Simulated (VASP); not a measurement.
# Cs2LiB6Os (Fm-3m) in VASP: single point with PBE

Aim: the single point of Cs2LiB6Os with PBE.

Program: VASP 6.6.1. These are calculated values, not measurements. Logs are shortened: lines on timing, memory, paths and dates and some standing lists are left out, and cuts for length are marked.

**1. The cell of the first run**

The structure is cubic, space group Fm-3m (No. 225). Conventional cell: a = 8.156 Å, b = 8.156 Å, c = 8.156 Å, α = 90.00°, β = 90.00°, γ = 90.00°. Within 2.9 Å of Li (site symmetry m-3m) lie 6 B at 2.18 Å. Within 3.8 Å of Cs (site symmetry -43m) lie 12 B at 2.89 Å and 4 Li at 3.53 Å and 4 Os at 3.53 Å. Within 2.5 Å of Os (site symmetry m-3m) lie 6 B at 1.90 Å. Within 2.5 Å of B (site symmetry 4mm) lie 1 Os at 1.90 Å and 1 Li at 2.18 Å.

**2. Single point, PBE**

INCAR

```
SYSTEM = Cs2LiB6Os
PREC = Accurate
ENCUT = 750
EDIFF = 1E-6
ISMEAR = -1
SIGMA = 0.1
LREAL = .FALSE.
LASPH = .TRUE.
NELM = 120
ALGO = Normal
ISIF = 2
LWAVE = .FALSE.
LCHARG = .TRUE.
GGA = PE
LELF = .TRUE.
LVHAR = .TRUE.
NBANDS = 34
GGA_COMPAT = .FALSE.
```

KPOINTS

```
Automatic mesh
0
G
  7 7 7
  0 0 0
```

POSCAR

```
Cs2LiB6Os
1.0
    0.0000000000      4.0781040000      4.0781040000
    4.0781040000      0.0000000000      4.0781040000
    4.0781040000      4.0781040000      0.0000000000
Li Cs Os B
1 2 1 6
Direct
    0.5000000000      0.5000000000      0.5000000000
    0.2500000000      0.2500000000      0.2500000000
    0.7500000000      0.7500000000      0.7500000000
    0.0000000000      0.0000000000      0.0000000000
    0.7670000000      0.2330000000      0.2330000000
    0.2330000000      0.7670000000      0.2330000000
    0.2330000000      0.7670000000      0.7670000000
    0.7670000000      0.2330000000      0.7670000000
    0.2330000000      0.2330000000      0.7670000000
    0.7670000000      0.7670000000      0.2330000000
```

Potentials or basis: VASP PAW PBE potentials, release 64 (Li_sv, Cs_sv, Os, B).

Launch:

```console
$ cat potpaw_PBE.64/Li_sv/POTCAR potpaw_PBE.64/Cs_sv/POTCAR potpaw_PBE.64/Os/POTCAR potpaw_PBE.64/B/POTCAR > POTCAR
$ mpirun -np 1 vasp_std > vasp.out
```

OUTCAR:

```text
SYSTEM = Cs2LiB6Os
   PREC = Accurate
   ENCUT = 750
   EDIFF = 1E-6
   ISMEAR = -1
   LREAL = .FALSE.
   LASPH = .TRUE.
   NELM = 120
   ISIF = 2
   GGA = PE

 ion  position               nearest neighbor table
   1  0.500  0.500  0.500-   5 2.18   6 2.18   7 2.18   8 2.18   9 2.18  10 2.18
   2  0.250  0.250  0.250-
   3  0.750  0.750  0.750-
   4  0.000  0.000  0.000-   5 1.90   6 1.90   7 1.90   8 1.90   9 1.90  10 1.90
   5  0.767  0.233  0.233-   4 1.90   1 2.18
   6  0.233  0.767  0.233-   4 1.90   1 2.18
   7  0.233  0.767  0.767-   4 1.90   1 2.18
   8  0.767  0.233  0.767-   4 1.90   1 2.18
   9  0.233  0.233  0.767-   4 1.90   1 2.18
  10  0.767  0.767  0.233-   4 1.90   1 2.18

  LATTYP: Found a face centered cubic cell.
 ALAT       =     8.1562080000

  Lattice vectors:

 A1 = (   0.0000000000,   4.0781040000,   4.0781040000)
 A2 = (   4.0781040000,   0.0000000000,   4.0781040000)
 A3 = (   4.0781040000,   4.0781040000,   0.0000000000)

Analysis of symmetry for initial positions (statically):
=====================================================================
 Subroutine PRICEL returns:
 Original cell was already a primitive cell.

 Routine SETGRP: Setting up the symmetry group for a
 face centered cubic supercell.

 Subroutine GETGRP returns: Found 48 space group operations
 (whereof 48 operations were pure point group operations)
 out of a pool of 48 trial point group operations.

The static configuration has the point symmetry O_h .

Analysis of symmetry for dynamics (positions and initial velocities):
=====================================================================
 Subroutine PRICEL returns:
 Original cell was already a primitive cell.

 Routine SETGRP: Setting up the symmetry group for a
 face centered cubic supercell.

 Subroutine GETGRP returns: Found 48 space group operations
 (whereof 48 operations were pure point group operations)
 out of a pool of 48 trial point group operations.

The dynamic configuration has the point symmetry O_h .

 Subroutine INISYM returns: Found 48 space group operations
 (whereof 48 operations are pure point group operations),
 and found     1 'primitive' translations

----------------------------------------------------------------------------------------
[... 109 lines left out ...]
   NFREE  =      0    steps in history (QN), initial steepest desc. (CG)
   ISIF   =      2    stress and relaxation
   ISYM   =      2    0-nonsym 1-usesym 2-fastsym
   POTIM  = 0.5000    time-step for ionic-motion
   TEBEG  =    0.0;   TEEND  =   0.0 temperature during run
   PSTRESS=    0.0 pullay stress
   NELECT =      47.0000    total number of electrons
   NUPDOWN=      -1.0000    fix difference up-down
   EMIN   =  10.00;   EMAX   =-10.00  energy-range for DOS
   EFERMI =   0.00;   METHOD = LEGACY
   ISMEAR =    -1;   SIGMA  =   0.10  broadening in eV -4-tet -1-fermi 0-gaus
   EFERMI_NEDOS =   21; number of points for ismear=-14 and -15
   IALGO  =     38    algorithm
   IMIX   =      4    mixing-type and parameters
     AMIX     =   0.40;   BMIX     =  1.00
     AMIX_MAG =   1.60;   BMIX_MAG =  1.00
  volume/ion in A,a.u.               =      13.56        91.54
  Fermi-wavevector in a.u.,A,eV,Ry     =   1.149845  2.172891 17.988843  1.322143
  Thomas-Fermi vector in A             =   2.286512
   LORBIT       =      0    0 simple, 1 ext, 2 COOP (PROOUT), +10 PAW based schemes
   GGA     = PE    functional components
   LHFCALC =     F    Hartree Fock is set to
   AEXX    =    0.0000 exact exchange contribution
   IVDW    =     0    specifies the selected vdW correction
   LEPSILON=     F    determine dielectric tensor
   LRPA    =     F    only Hartree local field effects (RPA)
 non-spin polarized calculation
  energy-cutoff  :      750.00
  volume of cell :      135.65
 maximum number of plane-waves:      6353
 NGX is ok and might be reduce to    54

 number of electron      47.0000002 magnetization

 Free energy of the ion-electron system (eV)
  ---------------------------------------------------
  ext. energy  EPLUGINS =         0.00000000
  ---------------------------------------------------
  free energy    TOTEN  =       -35.70829717 eV

  energy without entropy =      -35.56654582  energy(sigma->0) =      -35.63742150

 E-fermi :   5.0779     XC(G=0): -10.9769

 val. band max:        5.0541808824   @ k =  -0.4286   0.2857   0.0000
 cond. band min:       5.0786246809   @ k =   0.4286   0.2857   0.0000
 fundamental gap:      0.0244437986
 Fermi energy:         5.0778853318

 k-point     1 :       0.0000    0.0000    0.0000
  band No.  band energies     occupation
      1     -38.5673      2.00000
      2     -16.3590      2.00000
      3     -15.9376      2.00000
      4      -5.0260      2.00000
      5      -4.7559      2.00000
      6      -4.7559      2.00000
[... 729 lines left out ...]
     33       8.0740      0.00000
     34       8.5489      0.00000

------------------------ aborting loop because EDIFF is reached ----------------------------------------

  FORCE on cell =-STRESS in cart. coord.  units (eV):
  Direction    XX          YY          ZZ          XY          YZ          ZX
  --------------------------------------------------------------------------------------
  -------------------------------------------------------------------------------------
  Total       30.6718896     30.6718896     30.6718896     -0.0000000      0.0000000      0.0000000
  in kB      362.2815590    362.2815590    362.2815590     -0.0000000      0.0000000      0.0000000
  external PRESSURE =     362.2815590 kB  Pullay stress =       0.0000000 kB

 VOLUME and BASIS-vectors are now :
 -----------------------------------------------------------------------------
  energy-cutoff  :      750.00
  volume of cell :      135.65
      direct lattice vectors                 reciprocal lattice vectors
     0.000000000  4.078104000  4.078104000    -0.122605995  0.122605995  0.122605995
     4.078104000  0.000000000  4.078104000     0.122605995 -0.122605995  0.122605995
     4.078104000  4.078104000  0.000000000     0.122605995  0.122605995 -0.122605995

 POSITION                                       TOTAL-FORCE (eV/Angst)
 -----------------------------------------------------------------------------------
      4.07810      4.07810      4.07810         0.000000     -0.000000     -0.000000
      2.03905      2.03905      2.03905         0.000000      0.000000     -0.000000
      6.11716      6.11716      6.11716         0.000000      0.000000      0.000000
      0.00000      0.00000      0.00000         0.000000     -0.000000      0.000000
      1.90040      4.07810      4.07810         3.920325     -0.000000      0.000000
      4.07810      1.90040      4.07810         0.000000      3.920325      0.000000
      6.25581      4.07810      4.07810        -3.920325     -0.000000      0.000000
      4.07810      6.25581      4.07810         0.000000     -3.920325      0.000000
      4.07810      4.07810      1.90040         0.000000     -0.000000      3.920325
      4.07810      4.07810      6.25581         0.000000     -0.000000     -3.920325
 -----------------------------------------------------------------------------------
    total drift:                                0.000000     -0.000000     -0.000000

  FREE ENERGIE OF THE ION-ELECTRON SYSTEM (eV)
  ---------------------------------------------------
  free  energy   TOTEN  =       -35.7082971739 eV

  energy  without entropy=      -35.5665458183  energy(sigma->0) =      -35.63742150
```

OSZICAR:

```text
N       E                     dE             d eps       ncg     rms          rms(c)
DAV:   1     0.320165891543E+03    0.32017E+03   -0.25271E+04  1360   0.168E+03
DAV:   2    -0.251131085799E+01   -0.32268E+03   -0.29564E+03  1536   0.332E+02
DAV:   3    -0.362525347159E+02   -0.33741E+02   -0.32239E+02  1984   0.885E+01
DAV:   4    -0.387274533432E+02   -0.24749E+01   -0.24426E+01  2186   0.197E+01
DAV:   5    -0.388027724441E+02   -0.75319E-01   -0.75222E-01  1818   0.283E+00    0.320E+01
DAV:   6    -0.362540740382E+02    0.25487E+01   -0.55273E+00  2086   0.112E+01    0.119E+01
DAV:   7    -0.357885890115E+02    0.46549E+00   -0.20628E+00  1894   0.859E+00    0.942E+00
DAV:   8    -0.357330811756E+02    0.55508E-01   -0.49638E-01  1952   0.337E+00    0.263E+00
DAV:   9    -0.357076883454E+02    0.25393E-01   -0.11627E-01  1960   0.196E+00    0.483E-01
DAV:  10    -0.357086223617E+02   -0.93402E-03   -0.26554E-02  1664   0.801E-01    0.272E-01
DAV:  11    -0.357082884369E+02    0.33392E-03   -0.18122E-03  1812   0.200E-01    0.116E-01
DAV:  12    -0.357083067227E+02   -0.18286E-04   -0.42900E-04  1752   0.102E-01    0.371E-02
DAV:  13    -0.357082990963E+02    0.76264E-05   -0.41101E-05  2136   0.312E-02    0.127E-02
DAV:  14    -0.357082987534E+02    0.34294E-06   -0.20505E-05  1976   0.273E-02    0.773E-03
DAV:  15    -0.357082971924E+02    0.15609E-05   -0.36075E-06  1456   0.122E-02    0.131E-03
DAV:  16    -0.357082971739E+02    0.18527E-07   -0.77789E-07   904   0.414E-03
   1 F= -.35708297E+02 E0= -.35637421E+02  d E =-.141751E+00
```

It took 5.1 min on 1 thread of Intel Xeon 8481C, shared host; peak memory 0.5 GiB.

What came out:

| Quantity | Value |
| --- | --- |
| Free energy | -35.7083 eV |
| Pressure | 36.2 GPa |
| Largest force | 3.920 eV/Å |
| Band gap on the k mesh | zero (an odd number of electrons rules out a gap without spin polarisation) |

Forces in eV/Å, atoms in the order of the input:
```
Li   0.000  0.000  0.000
Cs   0.000  0.000  0.000
Cs   0.000  0.000  0.000
Os   0.000  0.000  0.000
B    3.920  0.000  0.000
B    0.000  3.920  0.000
B   -3.920  0.000  0.000
B    0.000 -3.920  0.000
B    0.000  0.000  3.920
B    0.000  0.000 -3.920
```

Caveat: the cell stands under pressure; spin-orbit coupling is left out, which moves the levels of the heavy elements; an odd number of electrons without spin polarisation forces a metal; a magnetic or distorted state may lie lower.

The gap in the log of VASP goes by the Fermi energy; the results here count the filled bands.